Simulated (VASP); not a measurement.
KMgF3:

```xyz
5
Lattice="4.0560 0.0000 0.0000 0.0000 4.0560 0.0000 0.0000 0.0000 4.1380" Properties=species:S:1:pos:R:3 pbc="T T T"
K     0.0000    0.0000    0.0000
Mg    2.0280    2.0280    2.0690
F     2.0280    2.0280    0.0000
F     2.0280    0.0000    2.0690
F     0.0000    2.0280    2.0690
```

```yaml
Program: VASP 6.6.1
Task: relaxation of cell and atoms
Functional: PBE
Potentials_or_basis: VASP PAW PBE potentials, release 64 (K_sv, Mg, F)
Cutoff: 600 eV
k_mesh: 4 × 4 × 4
Occupations: gaussian, width 0.01 eV
Spin: no spin polarisation
```

At the start: pressure -1.8 GPa; volume 13.62 Å³/atom.

How do energy, volume and symmetry change on relaxing?

Over 6 steps the energy falls by 3.2 meV/atom and the volume is 13.21 Å³/atom (-3.0 %); space group Pm-3m (No. 221, to 0.1 Å) before and after.

The path:
| step | energy change (eV) | largest force (eV/Å) | pressure (GPa) | volume (Å³) |
| --- | --- | --- | --- | --- |
| 1 | 0.0000 | 0.0000 | -1.84 | 68.08 |
| 2 | -0.0132 | 0.0000 | -0.45 | 66.55 |
| 3 | -0.0144 | 0.0000 | 0.17 | 65.93 |
| 4 | -0.0155 | 0.0000 | 0.13 | 65.98 |
| 5 | -0.0161 | 0.0000 | 0.00 | 66.07 |
| 6 | -0.0161 | 0.0000 | 0.04 | 66.05 |

Final structure:
```yaml
crystal:
  lattice:
    - [4.04243, 0.00000, 0.00000]
    - [0.00000, 4.04243, 0.00000]
    - [0.00000, 0.00000, 4.04173]
  atoms:
    - { symbol: K, position: [0.00000, 0.00000, 0.00000] }
    - { symbol: Mg, position: [0.50000, 0.50000, 0.50000] }
    - { symbol: F, position: [0.50000, 0.50000, 0.00000] }
    - { symbol: F, position: [0.50000, 0.00000, 0.50000] }
    - { symbol: F, position: [0.00000, 0.50000, 0.50000] }
```

Cost: the PBE cell relaxation behind this (5 atoms in its input) took 2 min (wall time) on one MPI rank of Intel Xeon 8259CL. Command: `mpirun -np 1 vasp_std > vasp.out`. The host was shared, so the time is rough.
